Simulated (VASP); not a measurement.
# LaH in VASP: a series of runs, part 2 of 2

VASP 6.6.1.

### Step 3. Single point, PBE

This run uses another cell than the first one, of 18.27 Å³/atom, 0.937 times its volume.

Contents of INCAR:

```
ALGO = Normal ; EDIFF = 1E-6
ENCUT = 500 ; GGA = PE
GGA_COMPAT = False ; ISIF = 2
ISMEAR = 0 ; LASPH = True
LCHARG = True ; LELF = True
LMAXMIX = 6 ; LREAL = False
LVHAR = True ; LWAVE = False
NBANDS = 13 ; NELM = 200
PREC = Accurate ; SIGMA = 0.2
```

Contents of KPOINTS:

```
k-points
0
Gamma
  6 6 6
```

Contents of POSCAR:

```
LaH
1.0
    0.0000000000      2.6392947113      2.6486945981
    2.6132700142      0.0000000000      2.6486945981
    2.6132700142      2.6392947113      0.0000000000
La H
1 1
Direct
    0.0000000000      0.0000000000      0.0000000000
    0.5000000000      0.5000000000      0.5000000000
```

Potentials or basis: VASP PAW PBE potentials, release 64 (La, H).

On the command line:

```sh
$ cat potpaw_PBE.64/La/POTCAR potpaw_PBE.64/H/POTCAR > POTCAR
$ mpirun -np 1 vasp_std > vasp.out
```

OUTCAR:

```text
EDIFF = 1E-6
   ENCUT = 500
   GGA = PE
   ISIF = 2
   ISMEAR = 0
   LASPH = True
   LREAL = False
   NELM = 200
   PREC = Accurate

 ion  position               nearest neighbor table
   1  0.000  0.000  0.000-
   2  0.500  0.500  0.500-

  LATTYP: Found a face centered orthorhombic cell.
 ALAT       =     5.2265400284
 B/A-ratio  =     1.0099586713
 C/A-ratio  =     1.0135556539

  Lattice vectors:

 A1 = (   0.0000000000,   2.6392947113,   2.6486945981)
 A2 = (   2.6132700142,   0.0000000000,   2.6486945981)
 A3 = (   2.6132700142,   2.6392947113,   0.0000000000)

Analysis of symmetry for initial positions (statically):
=====================================================================
 Subroutine PRICEL returns:
 Original cell was already a primitive cell.

 Routine SETGRP: Setting up the symmetry group for a
 face centered orthorhombic supercell.

 Subroutine GETGRP returns: Found  8 space group operations
 (whereof  8 operations were pure point group operations)
 out of a pool of  8 trial point group operations.

The static configuration has the point symmetry D_2h.

Analysis of symmetry for dynamics (positions and initial velocities):
=====================================================================
 Subroutine PRICEL returns:
 Original cell was already a primitive cell.

 Routine SETGRP: Setting up the symmetry group for a
 face centered orthorhombic supercell.

 Subroutine GETGRP returns: Found  8 space group operations
 (whereof  8 operations were pure point group operations)
 out of a pool of  8 trial point group operations.

The dynamic configuration has the point symmetry D_2h.

 Subroutine INISYM returns: Found  8 space group operations
 (whereof  8 operations are pure point group operations),
 and found     1 'primitive' translations

[... 115 lines left out ...]
  volume/ion in A,a.u.               =      18.27       123.28
  Fermi-wavevector in a.u.,A,eV,Ry     =   1.129511  2.134467 17.358254  1.275796
  Thomas-Fermi vector in A             =   2.266205
   LORBIT       =      0    0 simple, 1 ext, 2 COOP (PROOUT), +10 PAW based schemes
   GGA     = PE    functional components
   LHFCALC =     F    Hartree Fock is set to
   AEXX    =    0.0000 exact exchange contribution
   IVDW    =     0    specifies the selected vdW correction
   LEPSILON=     F    determine dielectric tensor
   LRPA    =     F    only Hartree local field effects (RPA)
 non-spin polarized calculation
 Gauss-broadening in eV      SIGMA  =   0.20
  energy-cutoff  :      500.00
  volume of cell :       36.54
 maximum number of plane-waves:       941
   NGX = 13   NGY = 13   NGZ = 13

 number of electron      11.9999998 magnetization

 Free energy of the ion-electron system (eV)
  ---------------------------------------------------
  ext. energy  EPLUGINS =         0.00000000
  ---------------------------------------------------
  free energy    TOTEN  =        -9.12322197 eV

  energy without entropy =       -9.09377292  energy(sigma->0) =       -9.10849745

 E-fermi :   8.5615     XC(G=0): -10.0400

 val. band max:        8.5376632797   @ k =   0.0000   0.1667   0.1667
 cond. band min:       8.5681700938   @ k =   0.3333   0.1667   0.1667
 fundamental gap:      0.0305068141
 Fermi energy:         8.5615199791

 k-point     1 :       0.0000    0.0000    0.0000
  band No.  band energies     occupation
      1     -24.3590      2.00000
      2      -7.3199      2.00000
      3      -7.3196      2.00000
      4      -7.3193      2.00000
      5       2.4764      2.00000
      6       9.8160      0.00000
      7       9.8366      0.00000
      8       9.8496      0.00000
      9       9.9405      0.00000
     10      10.2495      0.00000
     11      10.2577      0.00000
     12      10.2816      0.00000
     13      10.9909      0.00000
[... 354 lines left out ...]
  band No.  band energies     occupation
      1     -24.1255      2.00000
      2      -8.4787      2.00000
      3      -7.9360      2.00000
      4      -7.6512      2.00000
      5       3.9550      2.00000
      6       8.1055      1.99874
      7       8.5841      0.87335
      8      10.1854      0.00000
      9      10.3596      0.00000
     10      10.4369      0.00000
     11      10.6693      0.00000
     12      10.7810      0.00000
     13      10.8500      0.00000

 [... further k-points ...]
[... 5 lines left out ...]
  --------------------------------------------------------------------------------------
  -------------------------------------------------------------------------------------
  Total        0.1146163     -0.0210323     -0.0641934      0.0000000      0.0000000      0.0000000
  in kB        5.0260048     -0.9222798     -2.8149260      0.0000000      0.0000000      0.0000000
  external PRESSURE =       0.4295997 kB  Pullay stress =       0.0000000 kB

 VOLUME and BASIS-vectors are now :
 -----------------------------------------------------------------------------
  energy-cutoff  :      500.00
  volume of cell :       36.54
      direct lattice vectors                 reciprocal lattice vectors
     0.000000000  2.639294711  2.648694598    -0.191331166  0.189444550  0.188772235
     2.613270014  0.000000000  2.648694598     0.191331166 -0.189444550  0.188772235
     2.613270014  2.639294711  0.000000000     0.191331166  0.189444550 -0.188772235

 POSITION                                       TOTAL-FORCE (eV/Angst)
 -----------------------------------------------------------------------------------
      0.00000      0.00000      0.00000         0.000000      0.000000     -0.000000
      2.61327      2.63929      2.64869        -0.000000      0.000000      0.000000
 -----------------------------------------------------------------------------------
    total drift:                               -0.000000      0.000000      0.000000

  FREE ENERGIE OF THE ION-ELECTRON SYSTEM (eV)
  ---------------------------------------------------
  free  energy   TOTEN  =        -9.1232219712 eV

  energy  without entropy=       -9.0937729248  energy(sigma->0) =       -9.10849745
```

OSZICAR:

```text
N       E                     dE             d eps       ncg     rms          rms(c)
DAV:   1     0.949691318015E+02    0.94969E+02   -0.43409E+03  1236   0.123E+03
DAV:   2    -0.200542226854E+01   -0.96975E+02   -0.89746E+02  1436   0.187E+02
DAV:   3    -0.895416518039E+01   -0.69487E+01   -0.65698E+01  1586   0.813E+01
DAV:   4    -0.930354254987E+01   -0.34938E+00   -0.34517E+00  2250   0.122E+01
DAV:   5    -0.931430852513E+01   -0.10766E-01   -0.10744E-01  1890   0.205E+00    0.347E+00
DAV:   6    -0.914881367101E+01    0.16549E+00   -0.28111E-01  2028   0.259E+00    0.187E+00
DAV:   7    -0.911766120292E+01    0.31152E-01   -0.19799E-01  1701   0.226E+00    0.582E-01
DAV:   8    -0.912298474434E+01   -0.53235E-02   -0.21052E-02  1931   0.123E+00    0.197E-01
DAV:   9    -0.912321598121E+01   -0.23124E-03   -0.12866E-03  2198   0.326E-01    0.534E-02
DAV:  10    -0.912322474520E+01   -0.87640E-05   -0.80343E-05  2228   0.735E-02    0.188E-02
DAV:  11    -0.912322226309E+01    0.24821E-05   -0.11713E-05  2280   0.237E-02    0.519E-03
DAV:  12    -0.912322197124E+01    0.29185E-06   -0.76911E-07  2177   0.107E-02
   1 F= -.91232220E+01 E0= -.91084974E+01  d E =-.294490E-01
```

stdout:

```text
POSCAR found type information on POSCAR LaH
 POSCAR found :  2 types and       2 ions
 scaLAPACK will be used
 LDA part: xc-table for (Slater+PW92), standard interpolation
 POSCAR, INCAR and KPOINTS ok, starting setup
 FFT: planning ... GRIDC
 FFT: planning ... GRID_SOFT
 FFT: planning ... GRID
 WAVECAR not read
 entering main loop
```

It took 11 s on 1 thread of Intel Xeon 6975P-C (Granite Rapids), shared host; peak memory 0.18 GiB.

Results:

| Item | Value |
| --- | --- |
| Free energy | -9.1232 eV |
| Pressure | 0.0 GPa |
| Band gap on the k mesh | zero (band 6 reaches 9.82 eV, above the bottom of band 7 at 8.57 eV) |

Caveat: spin-orbit coupling is left out, which moves the levels of the heavy elements.
